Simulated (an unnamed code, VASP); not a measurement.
**One calculation of TiCo3, two programs**

Contents of INCAR:

```
ALGO = Fast ; EDIFF = 1E-7
ENCUT = 520 ; GGA = PS
ISIF = 2 ; ISMEAR = -1
ISPIN = 2 ; LASPH = True
LCHARG = False ; LMAXMIX = 4
LORBIT = 11 ; LREAL = False
LWAVE = False ; MAGMOM = 2 2 2 1
NBANDS = 32 ; NELM = 150
PREC = Accurate ; SIGMA = 0.05
```

Contents of KPOINTS:

```
k-points
0
Gamma
  8 8 8
```

Contents of POSCAR:

```
TiCo3
1.0
    3.5710000000      0.0000000000      0.0000000000
    0.0000000000      3.5710000000      0.0000000000
    0.0000000000      0.0000000000      3.5710000000
Co Ti
3 1
Direct
    0.5000000000      0.5000000000      0.0000000000
    0.5000000000      0.0000000000      0.5000000000
    0.0000000000      0.5000000000      0.5000000000
    0.0000000000      0.0000000000      0.0000000000
```

The input input.yaml:

```yaml
crystal:
  lattice:
    - [3.571, 0.0, 0.0]
    - [0.0, 3.571, 0.0]
    - [0.0, 0.0, 3.571]
  atoms:
    - { symbol: Co, position: [0.5, 0.5, 0.0], spin: 2.0 }
    - { symbol: Co, position: [0.5, 0.0, 0.5], spin: 2.0 }
    - { symbol: Co, position: [0.0, 0.5, 0.5], spin: 2.0 }
    - { symbol: Ti, position: [0.0, 0.0, 0.0], spin: 1.0 }
hamiltonian:
  xc: pbesol
  pseudopotentials: { kind: paw }
magnetization:
  spin_polarized: true
kpoints:
  mp_grid: { grid: [8, 8, 8] }
scf:
  occupations: { method: fermi_dirac, width: 0.05 }
output:
  forces: true
  stress: true
  eigenvalues: true
  write_density: true
  write_potential: true
  elf: true
  volumetric_format: npy
```

Alike in both runs: task single point; functional PBEsol; k mesh 8 × 8 × 8; occupations fermi-dirac, width 0.05 eV; collinear spin.

|  | VASP | unnamed code |
| --- | --- | --- |
| version | VASP 6.6.1 | unnamed code |
| potentials or method | VASP PAW PBE potentials, release 64 (Co, Ti_sv) | unnamed-code PAW |
| plane-wave cutoff (eV) | 520 | 420 |
| valence electrons in the cell | 39 | 63 |

The unnamed code gave:

* gap on the k mesh at the Fermi level (eV): none
* pressure (GPa): -3.9
* net moment per atom (μB): 0.62
* size of the moment on the site where the two differ most (μB): 1.01

Problem. Which values does VASP return?

Solution. gap on the k mesh at the Fermi level (eV): none; pressure (GPa): -8.2; net moment per atom (μB): 0.23; size of the moment on the site where the two differ most (μB): 0.37.

The net moments are unlike, so the other rows may belong to different states. VASP's potentials were made for PBE, not for PBEsol. Site moments also hang on the region over which each program counts them. A gap of «none» marks a metal or a gap that the smearing closes. VASP's potentials hold 39 valence electrons a cell and the unnamed code's 63, so a difference there can come from the potentials and not from the codes.

Time and hardware:

|  | VASP | unnamed code |
| --- | --- | --- |
| wall time | not given | 10 s |
| run on | 1 core | 1 thread |
| processor | Intel Xeon 6975P-C (Granite Rapids) | Intel Xeon at 2.3 GHz |
| launch command | `mpirun -np 1 vasp_std > vasp.out` | `dft run input.yaml --threads 1 --pin off --max-ram 3584MiB --backend cpu --events-out ev --progress --plain --runs-dir out` |

Each run was timed once on a host shared with other jobs, which can slow it. A time includes anything else that the run computed. The unnamed code was a development build. These times show the scale of the cost.
